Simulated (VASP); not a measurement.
# AgBr: single point with PBE

AgBr:

```
CELL_PARAMETERS angstrom
0.00000 2.87015 2.87015
2.87015 0.00000 2.87015
2.87015 2.87015 0.00000
ATOMIC_POSITIONS crystal
Ag 0.00000 0.00000 0.00000
Br 0.50000 0.50000 0.50000
```

```yaml
Program: VASP 6.6.1
Task: single point
Functional: PBE
Potentials_or_basis: VASP PAW PBE potentials, release 64 (Ag, Br)
Cutoff: 500 eV
k_mesh: 8 × 8 × 8
Occupations: gaussian, width 0.015 eV
Spin: no spin polarisation
```

The pressure is 2.3 GPa and the band gap on the k mesh is 0.67 eV (least direct gap 2.61 eV).

Levels at points of the mesh, in eV from the valence-band top:
```tsv
k point	band 7	band 8	band 9	band 10	band 11	band 12
(0.00, 0.00, 0.00)	-1.93	-1.93	-1.93	0.67	9.91	9.91
(0.50, 0.00, 0.00)	-2.15	0.00	0.00	3.73	6.59	6.76
(0.50, 0.50, 0.00)	-2.39	-2.39	-2.29	1.60	7.05	9.06
```

Run time: 17 s on 1 thread of Intel(R) Xeon(R) Platinum 8375C CPU @ 2.90GHz (Ice Lake), with other jobs on the host, peak memory 0.17 GiB.

Caveat: semilocal functionals underestimate gaps, and a narrow one can read as zero. A k mesh can miss the band edges.
